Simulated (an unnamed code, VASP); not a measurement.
# Two plane-wave programs on Sr

INCAR

```
  PREC = Accurate
  ENCUT = 520
  EDIFF = 1E-7
  ISMEAR = 0
  SIGMA = 0.15
  LREAL = F
  LASPH = T
  NELM = 100
  ALGO = Fast
  ISIF = 2
  LWAVE = F
  LCHARG = T
  GGA = PS
  LELF = T
  LVHAR = T
  NBANDS = 11
```

The input KPOINTS:

```
Automatic mesh
0
Gamma
  14 14 14
```

File POSCAR:

```
Sr
1.0
   -2.3280000000      2.3280000000      2.5220000000
    2.3280000000     -2.3280000000      2.5220000000
    2.3280000000      2.3280000000     -2.5220000000
Sr
1
Direct
    0.0000000000      0.0000000000      0.0000000000
```

Input for the unnamed code:

```yaml
crystal:
  lattice:
    - [-2.328, 2.328, 2.522]
    - [2.328, -2.328, 2.522]
    - [2.328, 2.328, -2.522]
  atoms:
    - { symbol: Sr, position: [0.0, 0.0, 0.0] }
basis:
  ecutwfc: 420
kpoints:
  mp_grid: { grid: [14, 14, 14] }
hamiltonian:
  xc: pbesol
scf:
  occupations: { method: gaussian, width: 0.15 }
output:
  forces: true
  stress: true
  eigenvalues: true
  write_density: true
  write_potential: true
  elf: true
  volumetric_format: npy
```

Change from the starting cell: strain -0.040 along x and y, +0.040 along z, atoms carried along.

Alike in both runs: task single point; functional PBEsol; k mesh 14 × 14 × 14; occupations gaussian, width 0.15 eV; no spin polarisation.

```csv
,VASP,unnamed code
version,VASP 6.6.1,unnamed code
potentials or method,"VASP PAW PBE potentials, release 64 (Sr_sv)","scalar-relativistic, plane waves, PAW"
plane-wave cutoff (eV),520,420
valence electrons in the cell,10,10
```

|  | VASP | unnamed code | unnamed code less VASP |
| --- | --- | --- | --- |
| gap on the k mesh at the Fermi level (eV) | none | none | - |
| pressure (GPa) | -0.7 | -0.7 | -0.01 |

VASP's potentials were made for PBE, not for PBEsol. A gap of «none» marks a metal or a gap that the smearing closes.

Time and hardware:

- unnamed code: 13 s of wall time on 1 thread of an Arm Neoverse N1, started by `dft run input.yaml --threads 1 --pin off --max-ram 2560MiB --backend cpu --events-out ev --progress --plain --runs-dir out`.

Each run was timed once on a host shared with other jobs, which can slow it. A time includes anything else that the run computed. The unnamed code was a development build.
